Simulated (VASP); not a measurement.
# Li8SO3 (P1) in VASP: single point with PBEsol

Aim: the single point of Li8SO3 with PBEsol.

Program: VASP 6.6.1. These are calculated values, not measurements. Logs are shortened: lines on timing, memory, paths and dates and some standing lists are left out, and cuts for length are marked.

## Step 1: The cell of the first run

The typed cell holds 24 atoms: a = 9.828 Å, b = 4.914 Å, c = 4.914 Å, α = 90.00°, β = 90.00°, γ = 90.00°.

## Step 2: Single point, PBEsol

Contents of INCAR:

```
SYSTEM = Li8SO3
PREC = Accurate
ENCUT = 750
EDIFF = 1E-6
ISMEAR = -1
SIGMA = 0.05
LREAL = .FALSE.
LASPH = .TRUE.
NELM = 120
ALGO = Normal
ISIF = 2
LWAVE = .FALSE.
LCHARG = .TRUE.
GGA = PS
LELF = .TRUE.
LVHAR = .TRUE.
NBANDS = 66
GGA_COMPAT = .FALSE.
```

Contents of KPOINTS:

```
Automatic mesh
0
Gamma
  2 2 2
  0.5 0.5 0.5
```

Contents of POSCAR:

```
Li8SO3
1.0
    9.8275560000      0.0000000000      0.0000000000
    0.0000000000      4.9137780000      0.0000000000
    0.0000000000      0.0000000000      4.9137780000
Li O S
16 6 2
Direct
    0.3745170000      0.2489330000      0.2414460000
    0.8781250000      0.2493810000      0.2512900000
    0.1258650000      0.7434550000      0.2470390000
    0.6248170000      0.7476380000      0.2491060000
    0.1241060000      0.2506400000      0.7527180000
    0.6263790000      0.2481530000      0.7458970000
    0.1252980000      0.2447390000      0.2455090000
    0.6252550000      0.2422200000      0.2457590000
    0.3752670000      0.7495110000      0.7465690000
    0.8739110000      0.7433420000      0.7553870000
    0.3772950000      0.7466290000      0.2463690000
    0.8725360000      0.7501440000      0.2457550000
    0.3755360000      0.2486680000      0.7462100000
    0.8747020000      0.2478400000      0.7527660000
    0.1270020000      0.7469630000      0.7455930000
    0.6248610000      0.7516400000      0.7506090000
    0.9958490000      0.0010820000      0.9959050000
    0.5017460000      0.9994470000      0.9948480000
    0.7482240000      0.4978620000      0.0034320000
    0.7524260000      0.9952260000      0.4992450000
    0.0006430000      0.5016750000      0.5033150000
    0.4986450000      0.4992540000      0.4975550000
    0.2492810000      0.4965240000      0.9964310000
    0.2507440000      0.9929500000      0.5023370000
```

Potentials or basis: VASP PAW PBE potentials, release 64 (Li_sv, O, S).

Command:

```console
cat potpaw_PBE.64/Li_sv/POTCAR potpaw_PBE.64/O/POTCAR potpaw_PBE.64/S/POTCAR > POTCAR
mpirun -np 1 vasp_std > vasp.out
```

OUTCAR:

```text
SYSTEM = Li8SO3
   PREC = Accurate
   ENCUT = 750
   EDIFF = 1E-6
   ISMEAR = -1
   LREAL = .FALSE.
   LASPH = .TRUE.
   NELM = 120
   ISIF = 2
   GGA = PS

 ion  position               nearest neighbor table
   1  0.375  0.249  0.241-  23 2.11  18 2.13  22 2.14  24 2.17  13 2.43  11 2.45   7 2.45   8 2.46
                            11 2.47  13 2.48
   2  0.878  0.249  0.251-  17 2.10  21 2.13  20 2.14  19 2.15   7 2.43  14 2.45  12 2.45  12 2.46
                            14 2.46   8 2.49
   3  0.126  0.743  0.247-  23 2.11  21 2.12  24 2.14  17 2.18  15 2.45   7 2.45   7 2.46  15 2.46
                            11 2.47  12 2.49
   4  0.625  0.748  0.249-  19 2.11  22 2.13  18 2.13  20 2.14   8 2.43  11 2.43  12 2.43  16 2.45
                            16 2.46   8 2.48
   5  0.124  0.251  0.753-  23 2.10  21 2.12  17 2.13  24 2.16   7 2.42  15 2.44  14 2.45  13 2.47
                            15 2.48   7 2.49
   6  0.626  0.248  0.746-  18 2.12  19 2.13  20 2.13  22 2.14  16 2.44  14 2.44   8 2.46   8 2.46
                            13 2.47  16 2.47
   7  0.125  0.245  0.246-  23 2.12  17 2.13  24 2.15  21 2.17   5 2.42   2 2.43   1 2.45   3 2.45
                             3 2.46   5 2.49
   8  0.625  0.242  0.246-  18 2.10  19 2.11  20 2.14  22 2.16   4 2.43   6 2.46   6 2.46   1 2.46
                             4 2.48   2 2.49
   9  0.375  0.750  0.747-  24 2.09  22 2.12  18 2.13  23 2.14  15 2.44  13 2.45  16 2.45  11 2.46
                            11 2.46  13 2.46
  10  0.874  0.743  0.755-  17 2.11  19 2.11  21 2.12  20 2.13  12 2.41  14 2.43  16 2.45  14 2.48
                            15 2.49  12 2.50
  11  0.377  0.747  0.246-  22 2.10  18 2.14  24 2.14  23 2.15   4 2.43   1 2.45   9 2.46   9 2.46
                             1 2.47   3 2.47
  12  0.873  0.750  0.246-  20 2.10  19 2.11  17 2.12  21 2.16  10 2.41   4 2.43   2 2.45   2 2.46
                             3 2.49  10 2.50
  13  0.376  0.249  0.746-  22 2.11  24 2.13  18 2.13  23 2.13   1 2.43   9 2.45   9 2.46   6 2.47
                             5 2.47   1 2.48
  14  0.875  0.248  0.753-  17 2.08  20 2.13  19 2.14  21 2.14  10 2.43   6 2.44   2 2.45   5 2.45
                             2 2.46  10 2.48
  15  0.127  0.747  0.746-  24 2.09  21 2.10  23 2.12  17 2.18   5 2.44   9 2.44   3 2.45   3 2.46
                             5 2.48  10 2.49
  16  0.625  0.752  0.751-  18 2.09  20 2.13  19 2.14  22 2.15   6 2.44  10 2.45   4 2.45   9 2.45
                             4 2.46   6 2.47
  17  0.996  0.001  0.996-  14 2.08   2 2.10  10 2.11  12 2.12   5 2.13   7 2.13  15 2.18   3 2.18

  18  0.502  0.999  0.995-  16 2.09   8 2.10   6 2.12  13 2.13   1 2.13   9 2.13   4 2.13  11 2.14

  19  0.748  0.498  0.003-   4 2.11  12 2.11   8 2.11  10 2.11   6 2.13  16 2.14  14 2.14   2 2.15

  20  0.752  0.995  0.499-  12 2.10  16 2.13  14 2.13  10 2.13   6 2.13   4 2.14   2 2.14   8 2.14

  21  0.001  0.502  0.503-  15 2.10  10 2.12   5 2.12   3 2.12   2 2.13  14 2.14  12 2.16   7 2.17

  22  0.499  0.499  0.498-  11 2.10  13 2.11   9 2.12   4 2.13   1 2.14   6 2.14  16 2.15   8 2.16

  23  0.249  0.497  0.996-   5 2.10   1 2.11   3 2.11  15 2.12   7 2.12  13 2.13   9 2.14  11 2.15

  24  0.251  0.993  0.502-  15 2.09   9 2.09  13 2.13   3 2.14  11 2.14   7 2.15   5 2.16   1 2.17

  LATTYP: Found a simple tetragonal cell.
 ALAT       =     4.9137780000
 C/A-ratio  =     2.0000000000

  Lattice vectors:

 A1 = (   0.0000000000,   4.9137780000,   0.0000000000)
 A2 = (   0.0000000000,   0.0000000000,   4.9137780000)
 A3 = (   9.8275560000,   0.0000000000,   0.0000000000)

Analysis of symmetry for initial positions (statically):
=====================================================================
 Subroutine PRICEL returns:
 Original cell was already a primitive cell.

 Routine SETGRP: Setting up the symmetry group for a
 simple tetragonal supercell.

 Subroutine GETGRP returns: Found  1 space group operations
 (whereof  1 operations were pure point group operations)
 out of a pool of 16 trial point group operations.

The static configuration has the point symmetry C_1 .

Analysis of symmetry for dynamics (positions and initial velocities):
=====================================================================
 Subroutine PRICEL returns:
 Original cell was already a primitive cell.

 Routine SETGRP: Setting up the symmetry group for a
 simple tetragonal supercell.

 Subroutine GETGRP returns: Found  1 space group operations
 (whereof  1 operations were pure point group operations)
 out of a pool of 16 trial point group operations.

The dynamic configuration has the point symmetry C_1 .

 Subroutine INISYM returns: Found  1 space group operations
 (whereof  1 operations are pure point group operations),
 and found     1 'primitive' translations

----------------------------------------------------------------------------------------

                                     Primitive cell

  volume of cell :     237.2884

  direct lattice vectors                    reciprocal lattice vectors
     9.827556000  0.000000000  0.000000000     0.101754699  0.000000000  0.000000000
     0.000000000  4.913778000  0.000000000     0.000000000  0.203509397  0.000000000
     0.000000000  0.000000000  4.913778000     0.000000000  0.000000000  0.203509397

  length of vectors
     9.827556000  4.913778000  4.913778000     0.101754699  0.203509397  0.203509397

  position of ions in fractional coordinates (direct lattice)
     0.374517000  0.248933000  0.241446000
     0.878125000  0.249381000  0.251290000
     0.125865000  0.743455000  0.247039000
     0.624817000  0.747638000  0.249106000
     0.124106000  0.250640000  0.752718000
     0.626379000  0.248153000  0.745897000
[... 16 lines left out ...]
     0.249281000  0.496524000  0.996431000
     0.250744000  0.992950000  0.502337000

  ion indices of the primitive-cell ions
   primitive index   ion index
                 1           1
                 2           2
                 3           3
                 4           4
                 5           5
                 6           6
[... 16 lines left out ...]
                23          23
                24          24

----------------------------------------------------------------------------------------

 KPOINTS: Automatic mesh

Automatic generation of k-mesh.
 Grid dimensions read from file:
 generate k-points for:    2    2    2

 Generating k-lattice:

  Cartesian coordinates                     Fractional coordinates (reciprocal lattice)
     0.050877349  0.000000000  0.000000000     0.500000000  0.000000000  0.000000000
     0.000000000  0.101754699  0.000000000     0.000000000  0.500000000  0.000000000
     0.000000000  0.000000000  0.101754699     0.000000000  0.000000000  0.500000000

  Length of vectors
     0.050877349  0.101754699  0.101754699

  Shift w.r.t. Gamma in fractional coordinates (k-lattice)
     0.500000000  0.500000000  0.500000000

 Subroutine IBZKPT returns following result:
 ===========================================

 Found      4 irreducible k-points:

 Following reciprocal coordinates:
            Coordinates               Weight
  0.250000  0.250000  0.250000      2.000000
  0.250000 -0.250000  0.250000      2.000000
  0.250000 -0.250000 -0.250000      2.000000
  0.250000  0.250000 -0.250000      2.000000
   k-points           NKPTS =      4   k-points in BZ     NKDIM =      4   number of bands    NBANDS=     66
   number of dos      NEDOS =    301   number of ions     NIONS =     24
   total plane-waves  NPLWV = 207360
   dimension x,y,z NGX =    90 NGY =   48 NGZ =   48
   dimension x,y,z NGXF=   180 NGYF=   96 NGZF=   96
   ions per type =              16   6   2
   NGX,Y,Z   is equivalent  to a cutoff of  15.22, 16.24, 16.24 a.u.
   NGXF,Y,Z  is equivalent  to a cutoff of  30.45, 32.48, 32.48 a.u.
 SYSTEM =  Li8SO3
   PREC   = accura    normal or accurate (medium, high low for compatibility)
   ISTART =      0    job   : 0-new  1-cont  2-samecut
   ICHARG =      2    charge: 1-file 2-atom 10-const
   ISPIN  =      1    spin polarized calculation?
   LNONCOLLINEAR =      F non collinear calculations
   LSORBIT =      F    spin-orbit coupling
   LASPH  =      T    aspherical Exc in radial PAW
   ENCUT  =  750.0 eV  55.12 Ry    7.42 a.u.  21.94 10.97 10.97*2*pi/ulx,y,z
   NELM   =    120;   NELMIN=  2; NELMDL= -5     # of ELM steps
   EDIFF  = 0.1E-05   stopping-criterion for ELM
   LREAL  =      F    real-space projection
   EDIFFG = 0.1E-04   stopping-criterion for IOM
   NSW    =      0    number of steps for IOM
   IBRION =     -1    ionic relax: 0-MD 1-quasi-New 2-CG
   NFREE  =      0    steps in history (QN), initial steepest desc. (CG)
   ISIF   =      2    stress and relaxation
   ISYM   =      2    0-nonsym 1-usesym 2-fastsym
   POTIM  = 0.5000    time-step for ionic-motion
   TEBEG  =    0.0;   TEEND  =   0.0 temperature during run
   PSTRESS=    0.0 pullay stress
   NELECT =      96.0000    total number of electrons
   NUPDOWN=      -1.0000    fix difference up-down
   EMIN   =  10.00;   EMAX   =-10.00  energy-range for DOS
   EFERMI =   0.00;   METHOD = LEGACY
   ISMEAR =    -1;   SIGMA  =   0.05  broadening in eV -4-tet -1-fermi 0-gaus
   EFERMI_NEDOS =   21; number of points for ismear=-14 and -15
   IALGO  =     38    algorithm
   IMIX   =      4    mixing-type and parameters
     AMIX     =   0.40;   BMIX     =  1.00
     AMIX_MAG =   1.60;   BMIX_MAG =  1.00
  volume/ion in A,a.u.               =       9.89        66.72
  Fermi-wavevector in a.u.,A,eV,Ry     =   1.210802  2.288084 19.946698  1.466041
  Thomas-Fermi vector in A             =   2.346337
   LORBIT       =      0    0 simple, 1 ext, 2 COOP (PROOUT), +10 PAW based schemes
   GGA     = PS    functional components
   LHFCALC =     F    Hartree Fock is set to
   AEXX    =    0.0000 exact exchange contribution
   IVDW    =     0    specifies the selected vdW correction
   LEPSILON=     F    determine dielectric tensor
   LRPA    =     F    only Hartree local field effects (RPA)
 non-spin polarized calculation
  energy-cutoff  :      750.00
  volume of cell :      237.29
 maximum number of plane-waves:     11072
 NGX is ok and might be reduce to    90

 number of electron      96.0000004 magnetization

 Free energy of the ion-electron system (eV)
  ---------------------------------------------------
  ext. energy  EPLUGINS =         0.00000000
  ---------------------------------------------------
  free energy    TOTEN  =      -108.93508551 eV

  energy without entropy =     -108.93508551  energy(sigma->0) =     -108.93508551

 E-fermi :   2.7090     XC(G=0):  -9.4900

 val. band max:        1.3647358951   @ k =   0.2500  -0.2500  -0.2500
 cond. band min:       6.1851306835   @ k =   0.2500   0.2500   0.2500
 fundamental gap:      4.8203947884
 Fermi energy:         2.7090491946

 k-point     1 :       0.2500    0.2500    0.2500
  band No.  band energies     occupation
      1     -41.4227      2.00000
      2     -41.3725      2.00000
      3     -41.3556      2.00000
      4     -41.3236      2.00000
      5     -41.3139      2.00000
      6     -41.2821      2.00000
[... 52 lines left out ...]
     59       9.8212      0.00000
     60      10.1292      0.00000

 k-point     2 :       0.2500   -0.2500    0.2500
  band No.  band energies     occupation
      1     -41.4226      2.00000
      2     -41.3725      2.00000
      3     -41.3557      2.00000
      4     -41.3235      2.00000
      5     -41.3139      2.00000
      6     -41.2821      2.00000
[... 52 lines left out ...]
     59       9.8276      0.00000
     60      10.1274      0.00000

 k-point     3 :       0.2500   -0.2500   -0.2500
  band No.  band energies     occupation
      1     -41.4227      2.00000
      2     -41.3725      2.00000
      3     -41.3556      2.00000
      4     -41.3236      2.00000
      5     -41.3139      2.00000
      6     -41.2821      2.00000
[... 52 lines left out ...]
     59       9.8193      0.00000
     60      10.1308      0.00000

 k-point     4 :       0.2500    0.2500   -0.2500
  band No.  band energies     occupation
      1     -41.4226      2.00000
      2     -41.3725      2.00000
      3     -41.3557      2.00000
      4     -41.3235      2.00000
      5     -41.3139      2.00000
      6     -41.2822      2.00000
[... 52 lines left out ...]
     59       9.8276      0.00000
     60      10.1335      0.00000
 [bands above 60 left out]

------------------------ aborting loop because EDIFF is reached ----------------------------------------

  FORCE on cell =-STRESS in cart. coord.  units (eV):
  Direction    XX          YY          ZZ          XY          YZ          ZX
  --------------------------------------------------------------------------------------
  -------------------------------------------------------------------------------------
  Total        1.7579623      2.5391919      2.5254374     -0.1534061     -0.2873806      0.3333981
  in kB       11.8698040     17.1446854     17.0518145     -1.0358016     -1.9404009      2.2511118
  external PRESSURE =      15.3554346 kB  Pullay stress =       0.0000000 kB

 VOLUME and BASIS-vectors are now :
 -----------------------------------------------------------------------------
  energy-cutoff  :      750.00
  volume of cell :      237.29
      direct lattice vectors                 reciprocal lattice vectors
     9.827556000  0.000000000  0.000000000     0.101754699  0.000000000  0.000000000
     0.000000000  4.913778000  0.000000000     0.000000000  0.203509397  0.000000000
     0.000000000  0.000000000  4.913778000     0.000000000  0.000000000  0.203509397

 POSITION                                       TOTAL-FORCE (eV/Angst)
 -----------------------------------------------------------------------------------
      3.68059      1.22320      1.18641         1.893697     -0.211626      0.274207
      8.62982      1.22540      1.23478        -0.090302     -0.015484      0.040413
      1.23695      3.65317      1.21389        -1.991070      0.118564      0.168681
      6.14042      3.67373      1.22405         0.028599     -0.100105      0.028274
      1.21966      1.23159      3.69869        -1.960117     -0.228204     -0.315131
      6.15577      1.21937      3.66517        -0.045766      0.042814      0.020099
[... 16 lines left out ...]
      2.44982      2.43981      4.89624         0.227651      0.175807      0.064727
      2.46420      4.87914      2.46837        -0.073232      0.519515     -0.523996
 -----------------------------------------------------------------------------------
    total drift:                                0.000140     -0.000400     -0.000184

  FREE ENERGIE OF THE ION-ELECTRON SYSTEM (eV)
  ---------------------------------------------------
  free  energy   TOTEN  =      -108.9350855122 eV

  energy  without entropy=     -108.9350855122  energy(sigma->0) =     -108.93508551
```

Run time: 7.5 min. Hardware: 1 thread of Intel Xeon 8481C, shared host; peak memory 0.5 GiB.

Results:

```yaml
Free_energy: -108.9351 eV
Pressure: 1.5 GPa
Largest_force: 2.196 eV/Å
Band_gap_on_the_k_mesh: 4.82 eV
```

Forces on the atoms (eV/Å):
```
Li   1.894 -0.212  0.274
Li  -0.090 -0.015  0.040
Li  -1.991  0.119  0.169
Li   0.029 -0.100  0.028
Li  -1.960 -0.228 -0.315
Li  -0.046  0.043  0.020
Li  -1.851 -0.112  0.194
Li   0.039  0.108 -0.006
Li   2.033 -0.196  0.142
Li   0.090  0.113 -0.168
Li   1.784  0.008  0.037
Li   0.060  0.032  0.166
Li   1.936  0.048 -0.079
Li   0.035 -0.094 -0.042
Li  -2.195 -0.067  0.040
Li  -0.006 -0.045 -0.025
O    0.158 -0.010  0.138
O   -0.018 -0.034  0.068
O    0.071  0.022 -0.102
O   -0.196  0.073  0.004
O   -0.018 -0.130 -0.101
O    0.090 -0.017 -0.024
S    0.228  0.176  0.065
S   -0.073  0.520 -0.524
```

Levels at points of the mesh, in eV from the valence-band top:
```tsv
k point	band 44	band 45	band 46	band 47	band 48	band 49	band 50	band 51	band 52	band 53
(0.25, 0.25, 0.25)	-0.60	-0.28	-0.20	-0.16	0.00	4.82	5.01	5.65	5.80	6.29
```

Caveat: the k points lie up to 0.64 Å⁻¹ apart; the PAW data sets were made with another functional, which shifts forces and pressure a little; a shifted mesh leaves out Γ, where band edges can lie.
